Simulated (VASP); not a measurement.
Crystal: Ta2H.

```
Ta H
1.0
     3.37244    0.00000    0.00000
     0.00000    3.37244    0.00000
     0.00000    0.00000    3.41011
Ta H
2 1
Direct
  0.50000 0.00000 0.74132
  0.00000 0.50000 0.25868
  0.00000 0.00000 0.00000
```

Base run:

```yaml
Program: VASP 6.6.1
Functional: r2SCAN
Potentials_or_basis: VASP PAW PBE potentials, release 64 (Ta_pv, H)
Cutoff: 520 eV
k_mesh: 10 × 10 × 10
Occupations: methfessel-paxton, width 0.05 eV
Spin: no spin polarisation
```

Its results: band gap on the k mesh zero (an odd number of electrons rules out a gap without spin polarisation); pressure -0.3 GPa; largest force 0.039 eV/Å.

**Question.** The run is repeated on the same cell with these changes: functional from r2SCAN to PBEsol. What comes out?

**Answer.** Band gap on the k mesh zero (an odd number of electrons rules out a gap without spin polarisation); pressure -4.4 GPa; largest force 0.049 eV/Å.

Caveats: the PAW data sets were made with another functional, which shifts forces and pressure a little; spin-orbit coupling is left out, which moves the levels of the heavy elements; the cell stands under tension (at least some runs).

Wall time of the runs with 3 atoms in the input: PBEsol single point, 51 s; r2SCAN single point, 3.6 min. They ran on one MPI rank of Intel Xeon Platinum 8259CL (Skylake/Cascade Lake). Launch command: `mpirun -np 1 vasp_std > vasp.out`. This isn't a like-for-like benchmark. The hosts were shared with other jobs.
